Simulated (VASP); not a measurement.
# Sc (P6/mmm) in VASP: notebook

The runs below take Sc through single point, with revPBE.

All numbers are computed with VASP 6.6.1; they aren't measurements. Logs are shortened: lines on timing, memory, paths and dates and some standing lists are left out, and cuts for length are marked.

**1. The cell of the first run**

It takes space group P6/mmm (No. 191, hexagonal). The conventional cell has a = 5.330 Å, b = 5.330 Å, c = 3.330 Å, α = 90.00°, β = 90.00°, γ = 120.00°. Within 4.4 Å of Sc (site symmetry 6/mmm) lie 14 Sc at 3.33 to 3.50 Å. Within 4.1 Å of Sc (site symmetry -6m2) lie 11 Sc at 3.08 to 3.50 Å.

This isn't the form of Sc at room conditions, which is hcp.

**2. Single point, revPBE (27.31 Å³/atom)**

Contents of INCAR:

```
SYSTEM = Sc
ALGO     = Normal         ! electronic algorithm
EDIFF    = 1E-6           ! SCF threshold, eV
ENCUT    = 520            ! plane-wave cutoff, eV
GGA      = RE             ! functional
ISIF     = 2              ! what is computed and relaxed
ISMEAR   = -1             ! smearing method
LASPH    = .TRUE.         ! aspherical terms in the spheres
LCHARG   = .FALSE.        ! write CHGCAR
LREAL    = .FALSE.        ! projectors in reciprocal space
LWAVE    = .FALSE.        ! write WAVECAR
NBANDS   = 24             ! bands
NELM     = 60             ! most SCF steps
PREC     = Accurate       ! precision mode
SIGMA    = 0.1            ! smearing width, eV
```

Contents of KPOINTS:

```
k-points
0
G
  8 8 11
  0 0 0
```

Contents of POSCAR:

```
Sc
1.0
    5.3303930347      0.0000000000      0.0000000000
   -2.6651965173      4.6162557802      0.0000000000
    0.0000000000      0.0000000000      3.3298063341
Sc
3
Direct
    0.0000000000      0.0000000000      0.0000000000
    0.3333333333      0.6666666667      0.5000000000
    0.6666666667      0.3333333333      0.5000000000
```

Potentials or basis: VASP PAW PBE potentials, release 64 (Sc_sv).

Command:

```sh
cat potpaw_PBE.64/Sc_sv/POTCAR > POTCAR
mpirun -np 1 vasp_std > vasp.out
```

OUTCAR:

```text
SYSTEM = Sc
   EDIFF = 1E-6
   ENCUT = 520
   GGA = RE
   ISIF = 2
   ISMEAR = -1
   LASPH = .TRUE.
   LREAL = .FALSE.
   NELM = 60
   PREC = Accurate

 ion  position               nearest neighbor table
   1  0.000  0.000  0.000-
   2  0.333  0.667  0.500-   3 3.08   3 3.08   3 3.08
   3  0.667  0.333  0.500-   2 3.08   2 3.08   2 3.08

  LATTYP: Found a hexagonal cell.
 ALAT       =     5.3303930347
 C/A-ratio  =     0.6246830792

  Lattice vectors:

 A1 = (   5.3303930347,   0.0000000000,   0.0000000000)
 A2 = (  -2.6651965173,   4.6162557802,   0.0000000000)
 A3 = (   0.0000000000,   0.0000000000,   3.3298063341)

Analysis of symmetry for initial positions (statically):
=====================================================================
 Subroutine PRICEL returns:
 Original cell was already a primitive cell.

 Routine SETGRP: Setting up the symmetry group for a
 hexagonal supercell.

 Subroutine GETGRP returns: Found 24 space group operations
 (whereof 24 operations were pure point group operations)
 out of a pool of 24 trial point group operations.

The static configuration has the point symmetry D_6h.

Analysis of symmetry for dynamics (positions and initial velocities):
=====================================================================
 Subroutine PRICEL returns:
 Original cell was already a primitive cell.

 Routine SETGRP: Setting up the symmetry group for a
 hexagonal supercell.

 Subroutine GETGRP returns: Found 24 space group operations
 (whereof 24 operations were pure point group operations)
 out of a pool of 24 trial point group operations.

The dynamic configuration has the point symmetry D_6h.

 Subroutine INISYM returns: Found 24 space group operations
 (whereof 24 operations are pure point group operations),
 and found     1 'primitive' translations

----------------------------------------------------------------------------------------

                                     Primitive cell

  volume of cell :      81.9347

  direct lattice vectors                    reciprocal lattice vectors
     5.330393035  0.000000000  0.000000000     0.187603427  0.108312889  0.000000000
    -2.665196517  4.616255780  0.000000000     0.000000000  0.216625778  0.000000000
     0.000000000  0.000000000  3.329806334     0.000000000  0.000000000  0.300317766

  length of vectors
     5.330393035  5.330393035  3.329806334     0.216625778  0.216625778  0.300317766

  position of ions in fractional coordinates (direct lattice)
     0.000000000  0.000000000  0.000000000
     0.333333333  0.666666667  0.500000000
     0.666666667  0.333333333  0.500000000

  ion indices of the primitive-cell ions
   primitive index   ion index
                 1           1
                 2           2
                 3           3

----------------------------------------------------------------------------------------

 KPOINTS: k-points

Automatic generation of k-mesh.
 Grid dimensions read from file:
 generate k-points for:    8    8   11

 Generating k-lattice:

  Cartesian coordinates                     Fractional coordinates (reciprocal lattice)
     0.023450428  0.013539111  0.000000000     0.125000000  0.000000000  0.000000000
     0.000000000  0.027078222  0.000000000     0.000000000  0.125000000  0.000000000
     0.000000000  0.000000000  0.027301615     0.000000000  0.000000000  0.090909091

  Length of vectors
     0.027078222  0.027078222  0.027301615

  Shift w.r.t. Gamma in fractional coordinates (k-lattice)
     0.000000000  0.000000000  0.000000000

 Subroutine IBZKPT returns following result:
 ===========================================

 Found     60 irreducible k-points:

 Following reciprocal coordinates:
            Coordinates               Weight
  0.000000  0.000000  0.000000      1.000000
  0.125000  0.000000  0.000000      6.000000
  0.250000  0.000000  0.000000      6.000000
  0.375000  0.000000  0.000000      6.000000
  0.500000  0.000000  0.000000      3.000000
  0.125000  0.125000  0.000000      6.000000
[... 16 lines left out ...]
  0.250000  0.000000  0.181818     12.000000
  0.375000  0.000000  0.181818     12.000000
 [... further k-points ...]
   k-points           NKPTS =     60   k-points in BZ     NKDIM =     60   number of bands    NBANDS=     24
   number of dos      NEDOS =    301   number of ions     NIONS =      3
   total plane-waves  NPLWV =  44800
   dimension x,y,z NGX =    40 NGY =   40 NGZ =   28
   dimension x,y,z NGXF=    80 NGYF=   80 NGZF=   56
   ions per type =               3
   NGX,Y,Z   is equivalent  to a cutoff of  12.48, 12.48, 13.98 a.u.
   NGXF,Y,Z  is equivalent  to a cutoff of  24.95, 24.95, 27.96 a.u.
 SYSTEM =  Sc
   PREC   = accura    normal or accurate (medium, high low for compatibility)
   ISTART =      0    job   : 0-new  1-cont  2-samecut
   ICHARG =      2    charge: 1-file 2-atom 10-const
   ISPIN  =      1    spin polarized calculation?
   LNONCOLLINEAR =      F non collinear calculations
   LSORBIT =      F    spin-orbit coupling
   LASPH  =      T    aspherical Exc in radial PAW
   ENCUT  =  520.0 eV  38.22 Ry    6.18 a.u.   9.91  9.91  6.19*2*pi/ulx,y,z
   NELM   =     60;   NELMIN=  2; NELMDL= -5     # of ELM steps
   EDIFF  = 0.1E-05   stopping-criterion for ELM
   LREAL  =      F    real-space projection
   EDIFFG = 0.1E-04   stopping-criterion for IOM
   NSW    =      0    number of steps for IOM
   IBRION =     -1    ionic relax: 0-MD 1-quasi-New 2-CG
   NFREE  =      0    steps in history (QN), initial steepest desc. (CG)
   ISIF   =      2    stress and relaxation
   ISYM   =      2    0-nonsym 1-usesym 2-fastsym
   POTIM  = 0.5000    time-step for ionic-motion
   TEBEG  =    0.0;   TEEND  =   0.0 temperature during run
   PSTRESS=    0.0 pullay stress
   NELECT =      33.0000    total number of electrons
   NUPDOWN=      -1.0000    fix difference up-down
   EMIN   =  10.00;   EMAX   =-10.00  energy-range for DOS
   EFERMI =   0.00;   METHOD = LEGACY
   ISMEAR =    -1;   SIGMA  =   0.10  broadening in eV -4-tet -1-fermi 0-gaus
   EFERMI_NEDOS =   21; number of points for ismear=-14 and -15
   IALGO  =     38    algorithm
   IMIX   =      4    mixing-type and parameters
     AMIX     =   0.40;   BMIX     =  1.00
     AMIX_MAG =   1.60;   BMIX_MAG =  1.00
  volume/ion in A,a.u.               =      27.31       184.31
  Fermi-wavevector in a.u.,A,eV,Ry     =   1.208992  2.284664 19.887117  1.461662
  Thomas-Fermi vector in A             =   2.344583
   LORBIT       =      0    0 simple, 1 ext, 2 COOP (PROOUT), +10 PAW based schemes
   GGA     = RE    functional components
   LHFCALC =     F    Hartree Fock is set to
   AEXX    =    0.0000 exact exchange contribution
   IVDW    =     0    specifies the selected vdW correction
   LEPSILON=     F    determine dielectric tensor
   LRPA    =     F    only Hartree local field effects (RPA)
 non-spin polarized calculation
  energy-cutoff  :      520.00
  volume of cell :       81.93
 maximum number of plane-waves:      2228
 NGX is ok and might be reduce to    40

 number of electron      33.0000004 magnetization

 Free energy of the ion-electron system (eV)
  ---------------------------------------------------
  ext. energy  EPLUGINS =         0.00000000
  ---------------------------------------------------
  free energy    TOTEN  =       -17.84850696 eV

  energy without entropy =      -17.63695954  energy(sigma->0) =      -17.74273325

 E-fermi :   3.1611     XC(G=0):  -9.3822

 val. band max:        3.1490068518   @ k =   0.2500   0.1250   0.3636
 cond. band min:       3.1651874352   @ k =   0.3750   0.1250   0.3636
 fundamental gap:      0.0161805834
 Fermi energy:         3.1610531385

 k-point     1 :       0.0000    0.0000    0.0000
  band No.  band energies     occupation
      1     -46.6582      2.00000
      2     -46.6166      2.00000
      3     -46.5665      2.00000
      4     -25.2845      2.00000
      5     -25.2845      2.00000
      6     -25.2393      2.00000
[... 16 lines left out ...]
     23       5.3200      0.00000
     24       5.3262      0.00000

 k-point     2 :       0.1250    0.0000    0.0000
  band No.  band energies     occupation
      1     -46.6570      2.00000
      2     -46.6159      2.00000
      3     -46.5685      2.00000
      4     -25.3028      2.00000
      5     -25.2938      2.00000
      6     -25.2202      2.00000
[... 16 lines left out ...]
     23       5.0906      0.00000
     24       5.1294      0.00000

 k-point     3 :       0.2500    0.0000    0.0000
  band No.  band energies     occupation
      1     -46.6541      2.00000
      2     -46.6133      2.00000
      3     -46.5740      2.00000
      4     -25.3285      2.00000
      5     -25.2932      2.00000
      6     -25.1924      2.00000
[... 16 lines left out ...]
     23       5.0599      0.00000
     24       5.3412      0.00000

 k-point     4 :       0.3750    0.0000    0.0000
  band No.  band energies     occupation
      1     -46.6515      2.00000
      2     -46.6087      2.00000
      3     -46.5812      2.00000
      4     -25.3465      2.00000
      5     -25.2696      2.00000
      6     -25.1866      2.00000
[... 16 lines left out ...]
     23       5.1456      0.00000
     24       5.6948      0.00000

 k-point     5 :       0.5000    0.0000    0.0000
  band No.  band energies     occupation
      1     -46.6505      2.00000
      2     -46.6054      2.00000
      3     -46.5855      2.00000
      4     -25.3529      2.00000
      5     -25.2283      2.00000
      6     -25.2268      2.00000
[... 16 lines left out ...]
     23       5.3701      0.00000
     24       5.3970      0.00000

 k-point     6 :       0.1250    0.1250    0.0000
  band No.  band energies     occupation
      1     -46.6550      2.00000
      2     -46.6142      2.00000
      3     -46.5723      2.00000
      4     -25.3170      2.00000
      5     -25.3017      2.00000
      6     -25.1987      2.00000
[... 16 lines left out ...]
     23       5.0035      0.00000
     24       5.2608      0.00000
[... 379 lines left out ...]
 k-point    21 :       0.0000    0.0000    0.1818
  band No.  band energies     occupation
      1     -46.6519      2.00000
      2     -46.6142      2.00000
      3     -46.5624      2.00000
      4     -25.2787      2.00000
      5     -25.2787      2.00000
      6     -25.2276      2.00000
[... 16 lines left out ...]
     23       5.1723      0.00000
     24       5.1723      0.00000

 k-point    22 :       0.1250    0.0000    0.1818
  band No.  band energies     occupation
      1     -46.6509      2.00000
      2     -46.6132      2.00000
      3     -46.5644      2.00000
      4     -25.2927      2.00000
      5     -25.2841      2.00000
      6     -25.2146      2.00000
[... 16 lines left out ...]
     23       5.0466      0.00000
     24       5.1536      0.00000

 k-point    23 :       0.2500    0.0000    0.1818
  band No.  band energies     occupation
      1     -46.6488      2.00000
      2     -46.6100      2.00000
      3     -46.5698      2.00000
      4     -25.3144      2.00000
      5     -25.2833      2.00000
      6     -25.1973      2.00000
[... 16 lines left out ...]
     23       5.0510      0.00000
     24       5.2814      0.00000

 k-point    24 :       0.3750    0.0000    0.1818
  band No.  band energies     occupation
      1     -46.6468      2.00000
      2     -46.6047      2.00000
      3     -46.5771      2.00000
      4     -25.3303      2.00000
      5     -25.2654      2.00000
      6     -25.2023      2.00000
[... 16 lines left out ...]
     23       5.1715      0.00000
     24       5.5595      0.00000

 [... further k-points ...]

------------------------ aborting loop because EDIFF is reached ----------------------------------------

  FORCE on cell =-STRESS in cart. coord.  units (eV):
  Direction    XX          YY          ZZ          XY          YZ          ZX
  --------------------------------------------------------------------------------------
  -------------------------------------------------------------------------------------
  Total       -1.6941399     -1.6941399     -1.7854011     -0.0000000     -0.0000000      0.0000000
  in kB      -33.1277374    -33.1277374    -34.9122878     -0.0000000     -0.0000000      0.0000000
  external PRESSURE =     -33.7225875 kB  Pullay stress =       0.0000000 kB

 VOLUME and BASIS-vectors are now :
 -----------------------------------------------------------------------------
  energy-cutoff  :      520.00
  volume of cell :       81.93
      direct lattice vectors                 reciprocal lattice vectors
     5.330393035  0.000000000  0.000000000     0.187603427  0.108312889  0.000000000
    -2.665196517  4.616255780  0.000000000     0.000000000  0.216625778  0.000000000
     0.000000000  0.000000000  3.329806334     0.000000000  0.000000000  0.300317766

 POSITION                                       TOTAL-FORCE (eV/Angst)
 -----------------------------------------------------------------------------------
      0.00000      0.00000      0.00000        -0.000000      0.000000      0.000000
     -0.00000      3.07750      1.66490         0.000000     -0.000000     -0.000000
      2.66520      1.53875      1.66490        -0.000000      0.000000      0.000000
 -----------------------------------------------------------------------------------
    total drift:                               -0.000000      0.000000      0.000000

  FREE ENERGIE OF THE ION-ELECTRON SYSTEM (eV)
  ---------------------------------------------------
  free  energy   TOTEN  =       -17.8485069597 eV

  energy  without entropy=      -17.6369595448  energy(sigma->0) =      -17.74273325
```

It took 1.9 min on 1 thread of Intel Xeon Platinum 8259CL at 2.50GHz (Skylake/Cascade Lake), shared host; peak memory 0.25 GiB.

Results:

| Property | Result |
| --- | --- |
| Free energy | -17.8485 eV |
| Pressure | -3.4 GPa |
| Band gap on the k mesh | zero (an odd number of electrons rules out a gap without spin polarisation) |

Caveat: the cell stands under tension; the PAW data sets were made with another functional, which shifts forces and pressure a little.

[end of part 1 of 2]

The gap in the log of VASP goes by the Fermi energy; the results here count the filled bands.